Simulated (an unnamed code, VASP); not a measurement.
# TiAl in VASP and in the unnamed code

```
Ti Al
1.0
     2.81407    0.00000    0.00000
     0.00000    2.81407    0.00000
     0.00000    0.00000    4.06220
Ti Al
1 1
Cartesian
  1.4070 1.4070 2.0311
  0.0000 0.0000 0.0000
```

Alike in both runs: functional r2SCAN; k mesh 20 × 20 × 14; occupations fermi-dirac, width 0.15 eV; no spin polarisation.

The unnamed code relaxed the structure, and its values are those at the end. VASP's run is a single point on that final structure, the one shown.

|  | VASP | unnamed code |
| --- | --- | --- |
| version | VASP 6.6.1 | unnamed code |
| potentials or method | VASP PAW PBE potentials, release 64 (Ti_sv, Al) | scalar-relativistic, plane waves, PAW |
| plane-wave cutoff (eV) | 550 | 600 |
| valence electrons in the cell | 15 | 15 |

|  | VASP | unnamed code | unnamed code less VASP |
| --- | --- | --- | --- |
| gap on the k mesh at the Fermi level (eV) | none | none | - |
| pressure (GPa) | 0.1 | 0.0 | -0.12 |

VASP's potentials were made for PBE, not for r2SCAN. A gap of «none» marks a metal or a gap that the smearing closes.

How long it took:

- unnamed code: 47 s of wall time on 4 threads of an Arm Neoverse V1, started by `dft run input.yaml --threads 4 --pin off --max-ram 10240MiB --backend cpu --events-out ev --progress --plain --runs-dir out`.

Each run was timed once on a host shared with other jobs, which can slow it. The unnamed code's time covers its whole relaxation, of 5 steps. The unnamed code was a development build.
